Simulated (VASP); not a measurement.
Input of a VASP 6.6.1 run:

Contents of INCAR:

```
SYSTEM = Mg2CdN2
PREC = Accurate ; ENCUT = 520
EDIFF = 1E-6 ; ISMEAR = 0
SIGMA = 0.03 ; LREAL = .FALSE.
LASPH = .TRUE. ; NELM = 60
ALGO = Normal ; ISIF = 2
LWAVE = .FALSE. ; LCHARG = .FALSE.
NBANDS = 21
```

KPOINTS

```
Automatic mesh
0
G
  12 12 6
  0 0 0
```

Contents of POSCAR:

```
Mg2CdN2
1.0
    3.5528825911      0.0000000000      0.0000000000
   -1.7764412955      3.0768865806      0.0000000000
    0.0000000000      0.0000000000      5.7444777661
Mg Cd N
2 1 2
Direct
    0.6666666667      0.3333333333      0.1534420000
    0.3333333333      0.6666666667      0.8465580000
    0.0000000000      0.0000000000      0.5000000000
    0.6666666667      0.3333333333      0.7722310000
    0.3333333333      0.6666666667      0.2277690000
```

Potentials or basis: VASP PAW LDA potentials, release 64 (Mg, Cd, N).

Launch:

```sh
$ cat potpaw_LDA.64/Mg/POTCAR potpaw_LDA.64/Cd/POTCAR potpaw_LDA.64/N/POTCAR > POTCAR
$ mpirun -np 1 vasp_std > vasp.out
```

(1) Predict the band gap on the k mesh.

(2) Predict the pressure.

(3) Estimate the largest force.

## Answers

(1) 0.53 eV (least direct gap 0.92 eV).

(2) -4.9 GPa.

(3) 0.149 eV/Å.

Caveat: the cell differs from its parent crystal (strain +0.000 along x and y, -0.040 along z); the cell stands under tension; semilocal functionals underestimate gaps, and a narrow one can read as zero.

Run time: the LDA single point behind this (5 atoms in its input) needed 70 s of wall time on one MPI rank of AMD EPYC 9R45 (Zen 5). The host was shared with other jobs, which can slow a run.
